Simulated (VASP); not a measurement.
# W (R-3m) in VASP: a series of runs, part 2 of 2

VASP 6.6.1.

### Step 4. Single point, PBE (18.07 Å³/atom)

Contents of INCAR:

```
  PREC = Accurate
  ENCUT = 520
  EDIFF = 1E-6
  ISMEAR = 0
  SIGMA = 0.15
  LREAL = F
  LASPH = T
  NELM = 60
  ALGO = Fast
  ISIF = 2
  LWAVE = F
  LCHARG = F
  GGA = PE
  NBANDS = 13
```

Contents of KPOINTS:

```
regular mesh
0
Gamma
  22 22 22
```

Contents of POSCAR:

```
W
1.0
   -0.7566634322      1.7811981549      1.7811981549
    1.7811981549     -0.7566634322      1.7811981549
    1.7811981549      1.7811981549     -0.7566634322
W
1
Direct
    0.0000000000      0.0000000000      0.0000000000
```

Potentials or basis: VASP PAW PBE potentials, release 64 (W_sv).

Run with:

```console
$ cat potpaw_PBE.64/W_sv/POTCAR > POTCAR
$ mpirun -np 1 vasp_std > vasp.out
```

OUTCAR:

```text
PREC = Accurate
   ENCUT = 520
   EDIFF = 1E-6
   ISMEAR = 0
   LREAL = F
   LASPH = T
   NELM = 60
   ISIF = 2
   GGA = PE

 ion  position               nearest neighbor table
   1  0.000  0.000  0.000-

  LATTYP: Found a trigonal (rhomboedric) cell.
 ALAT       =     2.6301850284
 COS(alpha) =     0.0689708858

  Lattice vectors:

 A1 = (  -0.7566634322,   1.7811981549,   1.7811981549)
 A2 = (   1.7811981549,  -0.7566634322,   1.7811981549)
 A3 = (   1.7811981549,   1.7811981549,  -0.7566634322)

Analysis of symmetry for initial positions (statically):
=====================================================================
 Subroutine PRICEL returns:
 Original cell was already a primitive cell.

 Routine SETGRP: Setting up the symmetry group for a
 trigonal (rhombohedral) supercell.

 Subroutine GETGRP returns: Found 12 space group operations
 (whereof 12 operations were pure point group operations)
 out of a pool of 12 trial point group operations.

The static configuration has the point symmetry D_3d.

Analysis of symmetry for dynamics (positions and initial velocities):
=====================================================================
 Subroutine PRICEL returns:
 Original cell was already a primitive cell.

 Routine SETGRP: Setting up the symmetry group for a
 trigonal (rhombohedral) supercell.

 Subroutine GETGRP returns: Found 12 space group operations
 (whereof 12 operations were pure point group operations)
 out of a pool of 12 trial point group operations.

The dynamic configuration has the point symmetry D_3d.

 Subroutine INISYM returns: Found 12 space group operations
 (whereof 12 operations are pure point group operations),
 and found     1 'primitive' translations

----------------------------------------------------------------------------------------
[... 111 lines left out ...]
     AMIX_MAG =   1.60;   BMIX_MAG =  1.00
  volume/ion in A,a.u.               =      18.07       121.95
  Fermi-wavevector in a.u.,A,eV,Ry     =   1.503569  2.841334 30.758971  2.260721
  Thomas-Fermi vector in A             =   2.614662
   LORBIT       =      0    0 simple, 1 ext, 2 COOP (PROOUT), +10 PAW based schemes
   GGA     = PE    functional components
   LHFCALC =     F    Hartree Fock is set to
   AEXX    =    0.0000 exact exchange contribution
   IVDW    =     0    specifies the selected vdW correction
   LEPSILON=     F    determine dielectric tensor
   LRPA    =     F    only Hartree local field effects (RPA)
 non-spin polarized calculation
 RMM-DIIS sequential band-by-band and
 Gauss-broadening in eV      SIGMA  =   0.15
  energy-cutoff  :      520.00
  volume of cell :       18.07
 maximum number of plane-waves:       501
   NGX =  9   NGY =  9   NGZ =  9

 number of electron      14.0000003 magnetization

 Free energy of the ion-electron system (eV)
  ---------------------------------------------------
  ext. energy  EPLUGINS =         0.00000000
  ---------------------------------------------------
  free energy    TOTEN  =       -11.58474571 eV

  energy without entropy =      -11.57641401  energy(sigma->0) =      -11.58057986

 E-fermi :   9.5533     XC(G=0): -12.7706

 val. band max:        9.5519659915   @ k =  -0.2727   0.4545   0.1364
 cond. band min:       9.5661486012   @ k =   0.4091   0.3182   0.2273
 fundamental gap:      0.0141826097
 Fermi energy:         9.5532601365

 k-point     1 :       0.0000    0.0000    0.0000
  band No.  band energies     occupation
      1     -64.5601      2.00000
      2     -28.2039      2.00000
      3     -28.2039      2.00000
      4     -28.0665      2.00000
      5       0.8938      2.00000
      6       5.2456      2.00000
      7       5.2456      2.00000
      8      14.0939      0.00000
      9      14.0939      0.00000
     10      14.3078      0.00000
     11      23.3920      0.00000
     12      24.7301      0.00000
     13      24.7301      0.00000
[... 354 lines left out ...]
  band No.  band energies     occupation
      1     -64.4609      2.00000
      2     -29.4274      2.00000
      3     -28.1059      2.00000
      4     -28.0146      2.00000
      5       4.3808      2.00000
      6       6.1862      2.00000
      7       8.5953      2.00000
      8      10.6547      0.00000
      9      10.8461      0.00000
     10      14.4229      0.00000
     11      18.7741      0.00000
     12      23.6809      0.00000
     13      27.4500      0.00000

 [... further k-points ...]
[... 5 lines left out ...]
  --------------------------------------------------------------------------------------
  -------------------------------------------------------------------------------------
  Total        0.3079708      0.3079708      0.3079708      0.7247755      0.7247755      0.7247755
  in kB       27.3047345     27.3047345     27.3047345     64.2586913     64.2586913     64.2586913
  external PRESSURE =      27.3047345 kB  Pullay stress =       0.0000000 kB

 VOLUME and BASIS-vectors are now :
 -----------------------------------------------------------------------------
  energy-cutoff  :      520.00
  volume of cell :       18.07
      direct lattice vectors                 reciprocal lattice vectors
    -0.756663432  1.781198155  1.781198155    -0.143883975  0.250148546  0.250148546
     1.781198155 -0.756663432  1.781198155     0.250148546 -0.143883975  0.250148546
     1.781198155  1.781198155 -0.756663432     0.250148546  0.250148546 -0.143883975

 POSITION                                       TOTAL-FORCE (eV/Angst)
 -----------------------------------------------------------------------------------
      0.00000      0.00000      0.00000         0.000000      0.000000      0.000000
 -----------------------------------------------------------------------------------
    total drift:                                0.000000      0.000000      0.000000

  FREE ENERGIE OF THE ION-ELECTRON SYSTEM (eV)
  ---------------------------------------------------
  free  energy   TOTEN  =       -11.5847457061 eV

  energy  without entropy=      -11.5764140104  energy(sigma->0) =      -11.58057986
```

Wall time 64 s (1 thread of Intel Xeon 6975P-C (Granite Rapids), shared host); peak memory 0.31 GiB.

What came out:

```yaml
Free_energy: -11.5847 eV
Pressure: 2.7 GPa
Band_gap_on_the_k_mesh: zero (bands 7 and 8 overlap by 2.67 eV)
```

Levels at points of the mesh, in eV from the Fermi level:
```
           k point  band 3  band 4  band 5  band 6  band 7  band 8  band 9  band 10  band 11  band 12
(0.00, 0.00, 0.00)  -37.76  -37.62   -8.66   -4.31   -4.31    4.54    4.54     4.75    13.84    15.18
(0.50, 0.00, 0.00)  -37.64  -37.55   -5.17   -3.40   -0.76    0.92    1.20     4.98     9.33    13.94
(0.50, 0.50, 0.00)  -38.78  -37.49   -5.60   -3.06    1.67    1.93    4.10     5.53     7.38    13.84
(0.50, 0.50, 0.50)  -38.62  -38.62   -4.49   -3.61   -3.61    7.09    7.61     7.61    10.23    12.52
```

Caveat: spin-orbit coupling is left out, which moves the levels of the heavy elements.

### Step 5. Single point, PBE (18.07 Å³/atom)

Contents of INCAR:

```
PREC = Accurate
ENCUT = 520
EDIFF = 1E-6
ISMEAR = 0
SIGMA = 0.15
LREAL = False
LASPH = True
NELM = 100
ALGO = Fast
ISIF = 2
LWAVE = False
LCHARG = False
GGA = PE
NBANDS = 13
```

Contents of KPOINTS:

```
Automatic mesh
0
Gamma
  22 22 22
```

Contents of POSCAR:

```
W
1.0
   -1.8720207957      1.6602049895      1.6602049895
    1.6602049895     -1.8720207957      1.6602049895
    1.6602049895      1.6602049895     -1.8720207957
W
1
Direct
    0.0000000000      0.0000000000      0.0000000000
```

Run with:

```console
$ cat potpaw_PBE.64/W_sv/POTCAR > POTCAR
$ mpirun -np 1 vasp_std > vasp.out
```

Wall time 69 s (1 thread of Intel Xeon 6975P-C (Granite Rapids), shared host); peak memory 0.33 GiB.

The run converged. Its results:

```yaml
Free_energy: -12.3804 eV
Pressure: -17.1 GPa
Band_gap_on_the_k_mesh: zero (bands 7 and 8 overlap by 4.00 eV)
```

Stress tensor (GPa, compression positive):
```
-17.15  20.77  20.77
 20.77 -17.15  20.77
 20.77  20.77 -17.15
```

Levels at points of the mesh, in eV from the Fermi level:
| k point | band 4 | band 5 | band 6 | band 7 | band 8 | band 9 | band 10 | band 11 |
| --- | --- | --- | --- | --- | --- | --- | --- | --- |
| (0.00, 0.00, 0.00) | -37.57 | -8.90 | -3.18 | -0.89 | -0.89 | 3.03 | 3.03 | 12.07 |
| (0.50, 0.00, 0.00) | -38.17 | -5.34 | -2.87 | 1.14 | 1.41 | 1.50 | 4.79 | 10.47 |
| (0.50, 0.50, 0.00) | -37.61 | -5.81 | -3.84 | -0.59 | 3.21 | 3.31 | 4.60 | 7.26 |
| (0.50, 0.50, 0.50) | -38.51 | -5.01 | -5.01 | 3.11 | 3.11 | 5.83 | 7.04 | 7.04 |

Caveat: the cell stands under tension; spin-orbit coupling is left out, which moves the levels of the heavy elements.

### Step 6. Summary

| cell | further INCAR settings | gap on the mesh (eV) | pressure (GPa) |
| --- | --- | --- | --- |
| a = 3.167 Å, angles 114.8°, 1 atom | ALGO = Fast; EDIFF = 1e-06; NBANDS = 13 | none | 22.2 |
| a = 3.561 Å, angles 117.6°, 1 atom | ALGO = Fast; EDIFF = 1e-07; NBANDS = 13 | none | 261.4 |
| a = 2.630 Å, angles 86.0°, 1 atom | ALGO = Fast; EDIFF = 1e-06; NBANDS = 13 | none | 2.7 |
| a = 3.003 Å, angles 112.6°, 1 atom | ALGO = Fast; EDIFF = 1e-06; NBANDS = 13 | none | -17.1 |

Alike in all rows: task single point; level PBE; potentials or basis VASP PAW PBE potentials, release 64 (W_sv); no spin polarisation; k mesh 22 × 22 × 22; cutoff (eV) 520; smearing gaussian 0.15 eV.

Caveats: spin-orbit coupling is left out, which moves the levels of the heavy elements; the cell stands under pressure (at least some runs); atoms lie so close that the PAW spheres overlap strongly, which falsifies energies and pressures (at least some runs); the cell stands under tension (at least some runs).

Total energies depend on the potentials used, so only differences within one code and one set of settings carry meaning.
